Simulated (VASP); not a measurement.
Set up this calculation in VASP 6.6.1, as the native input.

| Property | Result |
| --- | --- |
| Task | single point |
| Functional | PBE |
| Potentials or basis | VASP PAW PBE potentials, release 64 (Bi_d, Te) |
| Cutoff | 400 eV |
| k mesh | 6 × 6 × 1 |
| Occupations | gaussian, width 0.1 eV |
| Spin | no spin polarisation |
| Dipole correction | yes |
| Further INCAR settings | ALGO = Normal; EDIFF = 1e-06; NBANDS = 29; NELMDL = -8 |

The structure of BiTe lies in POSCAR:

```
BiTe
1.0
    4.5978826485      0.0000000000      0.0000000000
    0.0000000000      4.5978826485      0.0000000000
    0.0000000000      0.0000000000     20.9910347787
Bi Te
2 2
Direct
    0.5000000000      0.5000000000      0.1905575424
    0.0000000000      0.0000000000      0.3330486016
    0.0000000000      0.0000000000      0.1905575424
    0.5000000000      0.5000000000      0.3312994782
```

The input as run:

INCAR

```
SYSTEM = BiTe
  PREC = Accurate
  ENCUT = 400
  EDIFF = 1E-6
  ISMEAR = 0
  SIGMA = 0.1
  LREAL = .FALSE.
  LASPH = .TRUE.
  NELM = 120
  ALGO = Normal
  ISIF = 2
  LWAVE = .FALSE.
  LCHARG = .FALSE.
  LDIPOL = .TRUE.
  IDIPOL = 3
  DIPOL = 0.5 0.5 0.261
  GGA = PE
  NBANDS = 29
  GGA_COMPAT = .FALSE.
  NELMDL = -8
```

KPOINTS

```
Automatic mesh
0
G
  6 6 1
  0 0 0
```

Potentials or basis: VASP PAW PBE potentials, release 64 (Bi_d, Te).

The run is started by

```sh
$ cat potpaw_PBE.64/Bi_d/POTCAR potpaw_PBE.64/Te/POTCAR > POTCAR
$ mpirun -np 1 vasp_std > vasp.out
```

Results of the run:

The largest force is 0.184 eV/Å and the band gap on the k mesh is zero (bands 21 and 22 overlap by 1.65 eV).

Caveat: spin-orbit coupling is left out, which moves the levels of the heavy elements.

Run time: 2.8 min on 1 thread of Intel Xeon 8481C, on a shared host, peak memory 0.38 GiB.
